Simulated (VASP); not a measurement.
# MgS (R3m) in VASP: a series of runs

Runs on MgS. Level: PBE. Tasks: single point.

Program: VASP 6.6.1. These are calculated values, not measurements. Logs are shortened: lines on timing, memory, paths and dates and some standing lists are left out, and cuts for length are marked.

## Step 1: The cell of the first run

It takes space group R3m (No. 160, trigonal). The conventional cell has a = 3.928 Å, b = 3.928 Å, c = 19.242 Å, α = 90.00°, β = 90.00°, γ = 120.00°. Mg (site symmetry 3m) has 4 S at 2.40 to 2.45 Å within 3.2 Å. Mg (site symmetry 3m) has 4 S at 2.36 to 2.41 Å within 3.1 Å. Within 3.1 Å of S (site symmetry 3m) lie 4 Mg at 2.36 to 2.40 Å. Within 3.2 Å of S (site symmetry 3m) lie 4 Mg at 2.41 to 2.45 Å.

## Step 2: Single point, PBE (atoms displaced along a vibrational mode, the cell strained)

Input file INCAR:

```
ALGO     = Normal         # electronic algorithm
EDIFF    = 1E-7           # SCF threshold, eV
ENCUT    = 520            # plane-wave cutoff, eV
GGA      = PE             # functional
ISIF     = 2              # what is computed and relaxed
ISMEAR   = 0              # smearing method
ISYM     = 0            
LASPH    = True           # aspherical terms in the spheres
LCHARG   = True           # write CHGCAR
LELF     = True           # ELF
LREAL    = False          # projectors in reciprocal space
LVHAR    = True         
LWAVE    = False          # write WAVECAR
NBANDS   = 16             # bands
NELM     = 80             # most SCF steps
PREC     = Accurate       # precision mode
SIGMA    = 0.05           # smearing width, eV
```

Input file KPOINTS:

```
k-points
0
Gamma
  9 9 8
```

Input file POSCAR:

```
MgS
1.0
    0.0000000000     -2.7773757579     -2.7773757579
   -2.7773757579      0.0000000000     -2.7773757579
    2.7773757579      2.7773757579     -5.5547515158
Mg S
2 2
Direct
    0.0017733441      0.0017733441     -0.0053203310
    0.4982266559      0.4982266559      0.5053203310
    0.3757699426      0.3757699426      0.8726904190
    0.8742300574      0.8742300574      0.3773095810
```

Potentials or basis: VASP PAW PBE potentials, release 64 (Mg, S).

Run with:

```bash
> cat potpaw_PBE.64/Mg/POTCAR potpaw_PBE.64/S/POTCAR > POTCAR
> mpirun -np 1 vasp_std > vasp.out
```

OUTCAR:

```text
EDIFF = 1E-7
   ENCUT = 520
   GGA = PE
   ISIF = 2
   ISMEAR = 0
   ISYM = 0
   LASPH = True
   LREAL = False
   NELM = 80
   PREC = Accurate

 ion  position               nearest neighbor table
   1  0.002  0.002  0.995-   3 2.40   3 2.40   3 2.40   4 2.45
   2  0.498  0.498  0.505-   3 2.36   4 2.41   4 2.41   4 2.41
   3  0.376  0.376  0.873-   2 2.36   1 2.40   1 2.40   1 2.40
   4  0.874  0.874  0.377-   2 2.41   2 2.41   2 2.41   1 2.45

IMPORTANT INFORMATION: All symmetrisations will be switched off!
NOSYMM: (Re-)initialisation of all symmetry stuff for point group C_1.

----------------------------------------------------------------------------------------

                                     Primitive cell

  volume of cell :      85.6967

  direct lattice vectors                    reciprocal lattice vectors
     0.000000000 -2.777375758 -2.777375758     0.090013027 -0.270039082 -0.090013027
    -2.777375758  0.000000000 -2.777375758    -0.270039082  0.090013027 -0.090013027
     2.777375758  2.777375758 -5.554751516     0.090013027  0.090013027 -0.090013027

  length of vectors
     3.927802465  3.927802465  6.803153431     0.298539438  0.298539438  0.155907137

  position of ions in fractional coordinates (direct lattice)
     0.001773344  0.001773344  0.994679669
     0.498226656  0.498226656  0.505320331
     0.375769943  0.375769943  0.872690419
     0.874230057  0.874230057  0.377309581

  ion indices of the primitive-cell ions
   primitive index   ion index
                 1           1
                 2           2
                 3           3
                 4           4

----------------------------------------------------------------------------------------

 KPOINTS: k-points

Automatic generation of k-mesh.
 Grid dimensions read from file:
 generate k-points for:    9    9    8

 Generating k-lattice:

  Cartesian coordinates                     Fractional coordinates (reciprocal lattice)
     0.010001447 -0.030004342 -0.010001447     0.111111111  0.000000000 -0.000000000
    -0.030004342  0.010001447 -0.010001447     0.000000000  0.111111111 -0.000000000
     0.011251628  0.011251628 -0.011251628     0.000000000  0.000000000  0.125000000

  Length of vectors
     0.033171049  0.033171049  0.019488392

  Shift w.r.t. Gamma in fractional coordinates (k-lattice)
     0.000000000  0.000000000  0.000000000

 -----------------------------------------------------------------------------
|                                                                             |
|           W    W    AA    RRRRR   N    N  II  N    N   GGGG   !!!           |
|           W    W   A  A   R    R  NN   N  II  NN   N  G    G  !!!           |
|           W    W  A    A  R    R  N N  N  II  N N  N  G       !!!           |
|           W WW W  AAAAAA  RRRRR   N  N N  II  N  N N  G  GGG   !            |
|           WW  WW  A    A  R   R   N   NN  II  N   NN  G    G                |
|           W    W  A    A  R    R  N    N  II  N    N   GGGG   !!!           |
|                                                                             |
|     Your reciprocal lattice and k-lattice belong to different lattice       |
|     classes:                                                                |
|                                                                             |
|        The reciprocal lattice is rhombohedral (trigonal),                   |
|        whereas your k-lattice is base-centered monoclinic.                  |
|                                                                             |
|     Results are often still useful ...                                      |
|                                                                             |
 -----------------------------------------------------------------------------

 WARNING: IBZKPT: internal override: KBLOWUP is changed to .FALSE.
      ... skipping the blow-up phase ...

 Subroutine IBZKPT returns following result:
 ===========================================

 Found    325 irreducible k-points:

 Following reciprocal coordinates:
            Coordinates               Weight
  0.000000  0.000000  0.000000      1.000000
  0.111111  0.000000 -0.000000      2.000000
  0.222222  0.000000  0.000000      2.000000
  0.333333  0.000000 -0.000000      2.000000
  0.444444  0.000000  0.000000      2.000000
  0.000000  0.111111 -0.000000      2.000000
[... 16 lines left out ...]
 -0.111111  0.222222  0.000000      2.000000
  0.000000  0.333333 -0.000000      2.000000
 [... further k-points ...]
   k-points           NKPTS =    325   k-points in BZ     NKDIM =    325   number of bands    NBANDS=     16
   number of dos      NEDOS =    301   number of ions     NIONS =      4
   total plane-waves  NPLWV =  48600
   dimension x,y,z NGX =    30 NGY =   30 NGZ =   54
   dimension x,y,z NGXF=    60 NGYF=   60 NGZF=  108
   ions per type =               2   2
   NGX,Y,Z   is equivalent  to a cutoff of  12.70, 12.70, 13.20 a.u.
   NGXF,Y,Z  is equivalent  to a cutoff of  25.40, 25.40, 26.39 a.u.
 SYSTEM =  unknown system
   PREC   = accura    normal or accurate (medium, high low for compatibility)
   ISTART =      0    job   : 0-new  1-cont  2-samecut
   ICHARG =      2    charge: 1-file 2-atom 10-const
   ISPIN  =      1    spin polarized calculation?
   LNONCOLLINEAR =      F non collinear calculations
   LSORBIT =      F    spin-orbit coupling
   LASPH  =      T    aspherical Exc in radial PAW
   ENCUT  =  520.0 eV  38.22 Ry    6.18 a.u.   7.30  7.30 12.65*2*pi/ulx,y,z
   NELM   =     80;   NELMIN=  2; NELMDL= -5     # of ELM steps
   EDIFF  = 0.1E-06   stopping-criterion for ELM
   LREAL  =      F    real-space projection
   EDIFFG = 0.1E-05   stopping-criterion for IOM
   NSW    =      0    number of steps for IOM
   IBRION =     -1    ionic relax: 0-MD 1-quasi-New 2-CG
   NFREE  =      0    steps in history (QN), initial steepest desc. (CG)
   ISIF   =      2    stress and relaxation
   ISYM   =      0    0-nonsym 1-usesym 2-fastsym
   POTIM  = 0.5000    time-step for ionic-motion
   TEBEG  =    0.0;   TEEND  =   0.0 temperature during run
   PSTRESS=    0.0 pullay stress
   NELECT =      16.0000    total number of electrons
   NUPDOWN=      -1.0000    fix difference up-down
   EMIN   =  10.00;   EMAX   =-10.00  energy-range for DOS
   EFERMI =   0.00;   METHOD = LEGACY
   ISMEAR =     0;   SIGMA  =   0.05  broadening in eV -4-tet -1-fermi 0-gaus
   EFERMI_NEDOS =   21; number of points for ismear=-14 and -15
   IALGO  =     38    algorithm
   IMIX   =      4    mixing-type and parameters
     AMIX     =   0.40;   BMIX     =  1.00
     AMIX_MAG =   1.60;   BMIX_MAG =  1.00
  volume/ion in A,a.u.               =      21.42       144.58
  Fermi-wavevector in a.u.,A,eV,Ry     =   0.935679  1.768177 11.911834  0.875495
  Thomas-Fermi vector in A             =   2.062611
   LORBIT       =      0    0 simple, 1 ext, 2 COOP (PROOUT), +10 PAW based schemes
   GGA     = PE    functional components
   LHFCALC =     F    Hartree Fock is set to
   AEXX    =    0.0000 exact exchange contribution
   IVDW    =     0    specifies the selected vdW correction
   LEPSILON=     F    determine dielectric tensor
   LRPA    =     F    only Hartree local field effects (RPA)
 non-spin polarized calculation
 Gauss-broadening in eV      SIGMA  =   0.05
  energy-cutoff  :      520.00
  volume of cell :       85.70
 maximum number of plane-waves:      2340
 NGX is ok and might be reduce to    30

 number of electron      16.0000001 magnetization

 Free energy of the ion-electron system (eV)
  ---------------------------------------------------
  ext. energy  EPLUGINS =         0.00000000
  ---------------------------------------------------
  free energy    TOTEN  =       -16.83598876 eV

  energy without entropy =      -16.83598876  energy(sigma->0) =      -16.83598876

 E-fermi :   1.7160     XC(G=0):  -8.6120

 val. band max:        1.4774405706   @ k =   0.0000   0.0000   0.0000
 cond. band min:       5.1731577106   @ k =   0.0000   0.0000   0.0000
 fundamental gap:      3.6957171400
 Fermi energy:         1.7160081867

 k-point     1 :       0.0000    0.0000    0.0000
  band No.  band energies     occupation
      1     -10.0567      2.00000
      2      -9.2419      2.00000
      3      -1.8970      2.00000
      4       1.0384      2.00000
      5       1.0384      2.00000
      6       1.4341      2.00000
[... 8 lines left out ...]
     15       9.5433      0.00000
     16      10.3236      0.00000

 k-point     2 :       0.1111    0.0000   -0.0000
  band No.  band energies     occupation
      1      -9.9863      2.00000
      2      -9.2063      2.00000
      3      -1.7848      2.00000
      4       0.6434      2.00000
      5       0.9697      2.00000
      6       1.0066      2.00000
[... 8 lines left out ...]
     15       9.7580      0.00000
     16      10.7065      0.00000

 k-point     3 :       0.2222    0.0000    0.0000
  band No.  band energies     occupation
      1      -9.7932      2.00000
      2      -9.1191      2.00000
      3      -1.4666      2.00000
      4      -0.1779      2.00000
      5       0.1146      2.00000
      6       0.8094      2.00000
[... 8 lines left out ...]
     15      10.2940      0.00000
     16      10.5614      0.00000

 k-point     4 :       0.3333    0.0000   -0.0000
  band No.  band energies     occupation
      1      -9.5345      2.00000
      2      -9.0348      2.00000
      3      -1.1198      2.00000
      4      -0.8570      2.00000
      5      -0.6254      2.00000
      6       0.6472      2.00000
[... 8 lines left out ...]
     15      10.6930      0.00000
     16      11.1220      0.00000

 k-point     5 :       0.4444    0.0000    0.0000
  band No.  band energies     occupation
      1      -9.3171      2.00000
      2      -9.0119      2.00000
      3      -1.4379      2.00000
      4      -1.1931      2.00000
      5      -0.2896      2.00000
      6       0.3371      2.00000
[... 8 lines left out ...]
     15      10.7426      0.00000
     16      11.0934      0.00000

 k-point     6 :       0.0000    0.1111   -0.0000
  band No.  band energies     occupation
      1      -9.9863      2.00000
      2      -9.2063      2.00000
      3      -1.7848      2.00000
      4       0.6434      2.00000
      5       0.9697      2.00000
      6       1.0066      2.00000
[... 8 lines left out ...]
     15       9.7580      0.00000
     16      10.7065      0.00000
[... 267 lines left out ...]
 k-point    21 :      -0.3333    0.2222   -0.0000
  band No.  band energies     occupation
      1      -9.2638      2.00000
      2      -8.9514      2.00000
      3      -1.2795      2.00000
      4      -1.0251      2.00000
      5      -0.4996      2.00000
      6      -0.2552      2.00000
[... 8 lines left out ...]
     15      10.5836      0.00000
     16      10.9106      0.00000

 k-point    22 :      -0.2222    0.2222    0.0000
  band No.  band energies     occupation
      1      -9.4336      2.00000
      2      -8.9708      2.00000
      3      -1.0699      2.00000
      4      -0.9492      2.00000
      5      -0.5388      2.00000
      6       0.0143      2.00000
[... 8 lines left out ...]
     15      10.1915      0.00000
     16      10.4508      0.00000

 k-point    23 :      -0.1111    0.2222    0.0000
  band No.  band energies     occupation
      1      -9.6391      2.00000
      2      -9.0417      2.00000
      3      -1.2369      2.00000
      4      -0.6161      2.00000
      5      -0.3423      2.00000
      6       0.4888      2.00000
[... 8 lines left out ...]
     15      10.2595      0.00000
     16      10.9489      0.00000

 k-point    24 :       0.0000    0.3333   -0.0000
  band No.  band energies     occupation
      1      -9.5345      2.00000
      2      -9.0348      2.00000
      3      -1.1198      2.00000
      4      -0.8570      2.00000
      5      -0.6254      2.00000
      6       0.6472      2.00000
[... 8 lines left out ...]
     15      10.6930      0.00000
     16      11.1220      0.00000

 [... further k-points ...]

------------------------ aborting loop because EDIFF is reached ----------------------------------------

  FORCE on cell =-STRESS in cart. coord.  units (eV):
  Direction    XX          YY          ZZ          XY          YZ          ZX
  --------------------------------------------------------------------------------------
  -------------------------------------------------------------------------------------
  Total        2.5846285      2.5846286      2.5845132      0.0341815     -0.0342029     -0.0342029
  in kB       48.3219881     48.3219900     48.3198333      0.6390546     -0.6394539     -0.6394552
  external PRESSURE =      48.3212704 kB  Pullay stress =       0.0000000 kB

 VOLUME and BASIS-vectors are now :
 -----------------------------------------------------------------------------
  energy-cutoff  :      520.00
  volume of cell :       85.70
      direct lattice vectors                 reciprocal lattice vectors
     0.000000000 -2.777375758 -2.777375758     0.090013027 -0.270039082 -0.090013027
    -2.777375758  0.000000000 -2.777375758    -0.270039082  0.090013027 -0.090013027
     2.777375758  2.777375758 -5.554751516     0.090013027  0.090013027 -0.090013027

 POSITION                                       TOTAL-FORCE (eV/Angst)
 -----------------------------------------------------------------------------------
      2.75767      2.75767     -5.53505         0.217306      0.217306     -0.217317
      0.01970      0.01970     -5.57445        -0.253884     -0.253884      0.253895
      1.38013      1.38013     -6.93489         0.167459      0.167459     -0.167456
     -1.38013     -1.38013     -6.95199        -0.130880     -0.130880      0.130879
 -----------------------------------------------------------------------------------
    total drift:                                0.000006      0.000007     -0.000006

  FREE ENERGIE OF THE ION-ELECTRON SYSTEM (eV)
  ---------------------------------------------------
  free  energy   TOTEN  =       -16.8359887569 eV

  energy  without entropy=      -16.8359887569  energy(sigma->0) =      -16.83598876
```

It took 9.7 min on 1 thread of Intel Xeon 8259CL, shared host; peak memory 0.49 GiB.

Results:

- Free energy: -16.8360 eV
- Pressure: 4.8 GPa
- Largest force: 0.440 eV/Å
- Band gap on the k mesh: 3.70 eV

Forces in eV/Å, atoms in the order of the input:
```
Mg   0.217  0.217 -0.217
Mg  -0.254 -0.254  0.254
S    0.167  0.167 -0.167
S   -0.131 -0.131  0.131
```

Levels at points of the mesh, in eV from the valence-band top:
```
           k point  band 4  band 5  band 6  band 7  band 8  band 9  band 10  band 11  band 12  band 13
(0.00, 0.00, 0.00)   -0.44   -0.44   -0.04    0.00    0.00    3.70     5.28     7.65     7.65     8.04
(0.00, 0.00, 0.50)   -1.89   -0.37   -0.37   -0.09   -0.09    5.11     5.30     7.85     8.13     8.13
```

Caveat: the cell differs from its parent crystal (atoms displaced along a vibrational mode, the cell strained); the cell stands under pressure. A k mesh can miss the band edges.

## Step 3: Single point, PBE (atoms displaced along a vibrational mode)

Input file INCAR:

```
SYSTEM = MgS
PREC = Accurate ; ENCUT = 520
EDIFF = 1E-7 ; ISMEAR = 0
SIGMA = 0.05 ; LREAL = .FALSE.
LASPH = .TRUE. ; NELM = 80
ALGO = Normal ; ISIF = 2
LWAVE = .FALSE. ; LCHARG = .TRUE.
GGA = PE ; LELF = .TRUE.
LVHAR = .TRUE. ; NBANDS = 16
ISYM = 0
```

Input file KPOINTS:

```
regular mesh
0
G
  9 9 8
  0 0 0
```

Input file POSCAR:

```
MgS
1.0
    0.0000000000     -2.8485905209     -2.8485905209
   -2.8485905209      0.0000000000     -2.8485905209
    2.8485905209      2.8485905209     -5.6971810419
Mg S
2 2
Direct
    0.0017733441      0.0017733441     -0.0053203310
    0.4982266559      0.4982266559      0.5053203310
    0.3757699426      0.3757699426      0.8726904190
    0.8742300574      0.8742300574      0.3773095810
```

Potentials or basis: VASP PAW PBE potentials, release 64 (Mg, S).

Run with:

```bash
> cat potpaw_PBE.64/Mg/POTCAR potpaw_PBE.64/S/POTCAR > POTCAR
> mpirun -np 1 vasp_std > vasp.out
```

It took 9.4 min on 1 thread of Intel Xeon 6975P-C (Granite Rapids), shared host; peak memory 0.54 GiB.

It converged, with:

| Property | Result |
| --- | --- |
| Free energy | -16.9309 eV |
| Pressure | -0.1 GPa |
| Largest force | 0.368 eV/Å |
| Band gap on the k mesh | 3.31 eV |

Forces in eV/Å, atoms in the order of the input:
```
Mg   0.182  0.182 -0.182
Mg  -0.213 -0.213  0.213
S    0.129  0.129 -0.129
S   -0.098 -0.098  0.098
```

Stress tensor (GPa, compression positive):
```
-0.08  0.05 -0.05
 0.05 -0.08 -0.05
-0.05 -0.05 -0.08
```

Levels at points of the mesh, in eV from the valence-band top:
| k point | band 5 | band 6 | band 7 | band 8 | band 9 | band 10 | band 11 | band 12 |
| --- | --- | --- | --- | --- | --- | --- | --- | --- |
| (0.00, 0.00, 0.00) | -0.42 | -0.04 | 0.00 | 0.00 | 3.31 | 5.01 | 7.54 | 7.54 |
| (0.00, 0.00, 0.50) | -0.35 | -0.35 | -0.08 | -0.08 | 4.74 | 4.92 | 7.53 | 7.81 |

Caveat: the cell differs from its parent crystal (atoms displaced along a vibrational mode).
